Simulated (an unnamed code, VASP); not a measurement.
**One calculation of Te, two programs**

```
Te
1.0
    -6.79674    3.92410   -5.53856
     9.06231    2.61606   -1.84619
     2.26558   -9.15623   -1.84619
Te
20
Direct
  0.48897 0.82920 0.17779
  0.48897 0.51113 0.49586
  0.22619 0.25103 0.59164
  0.92857 0.02381 0.69048
  0.36817 0.21842 0.20316
  0.05844 0.98587 0.30400
  0.42857 0.02381 0.69048
  0.22619 0.92497 0.91770
  0.05844 0.63733 0.65253
  0.79870 0.41029 0.72842
  0.20474 0.60092 0.26759
  0.92857 0.36013 0.35416
  0.63095 0.12265 0.46325
  0.36817 0.53649 0.88509
  0.09192 0.30243 0.96909
  0.79870 0.06175 0.07696
  0.63095 0.79659 0.78932
  0.76522 0.74519 0.41186
  0.92857 0.68749 0.02679
  0.65240 0.44670 0.11336
```

Change from the starting cell: atom 7 (Te) set half-way to the vacancy, atoms relaxed in the symmetry of that start.

Alike in both runs: functional PBE; k mesh 4 × 4 × 4; occupations gaussian, width 0.1 eV; no spin polarisation.

The unnamed code relaxed the structure, and its values are those at the end. VASP's run is a single point on that final structure, the one shown.

|  | VASP | unnamed code |
| --- | --- | --- |
| version | VASP 6.6.1 | unnamed code |
| potentials or method | VASP PAW PBE potentials, release 64 (Te) | scalar-relativistic, plane waves, PAW |
| plane-wave cutoff (eV) | 520 | 420 |
| valence electrons in the cell | 120 | 320 |

```tsv
	VASP	unnamed code	unnamed code less VASP
gap on the k mesh at the Fermi level (eV)	none	none	-
pressure (GPa)	-0.7	-0.7	+0.03
rms of the force components (eV/Å)	0.004	0.004	+0.0001
```

A gap of «none» marks a metal or a gap that the smearing closes. VASP's potentials hold 120 valence electrons a cell and the unnamed code's 320, so a difference there can come from the potentials and not from the codes. The unnamed code's warnings: stress scf threshold loose.

Neither program's run includes spin-orbit coupling.

Time and hardware:

|  | unnamed code | VASP |
| --- | --- | --- |
| wall time | 16 min | not given |
| run on | 4 threads | 1 core |
| processor | Arm Neoverse V1 | AMD EPYC 9755 |
| launch command | `dft run input.yaml --threads 4 --pin off --max-ram 9216MiB --backend cpu --events-out ev --progress --plain --runs-dir out` | `mpirun -np 1 vasp_std > vasp.out` |

Each time is that of a single run on a shared host, so it is rough. The unnamed code's time covers its whole relaxation, of 11 steps. The unnamed code was a development build.
